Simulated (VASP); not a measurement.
Au: single point with LDA

Au:

```
Au
1.0
     2.90000    0.00000    0.00000
    -1.45000    2.51147    0.00000
     0.00000    0.00000    4.88000
Au
2
Direct
  0.33333 0.66667 0.75000
  0.66667 0.33333 0.25000
```

This isn't the form of Au at room conditions, which is fcc.

* Program: VASP 6.6.1
* Task: single point
* Functional: LDA
* Potentials or basis: VASP PAW LDA potentials, release 64 (Au)
* Cutoff: 500 eV
* k mesh: 9 × 9 × 5
* Occupations: fermi-dirac, width 0.1 eV
* Spin: no spin polarisation
* Dipole correction: no
* Further INCAR settings: ALGO = Normal; EDIFF = 1e-06; NBANDS = 18

* Pressure: -10.6 GPa
* Band gap on the k mesh: zero (bands 11 and 12 overlap by 5.91 eV)

Stress tensor (GPa, compression positive):
```
-10.48   0.00   0.00
  0.00 -10.48   0.00
  0.00   0.00 -10.85
```

Levels at points of the mesh, in eV from the Fermi level:
```
           k point  band 9  band 10  band 11  band 12  band 13  band 14
(0.00, 0.00, 0.00)   -3.39    -2.11    -2.11    -0.98     2.46    14.63
```

Run time: 11 s on 1 thread of Intel Xeon 8481C (shared host), peak memory 0.15 GiB.

Caveat: the cell stands under tension; spin-orbit coupling is left out, which moves the levels of the heavy elements.
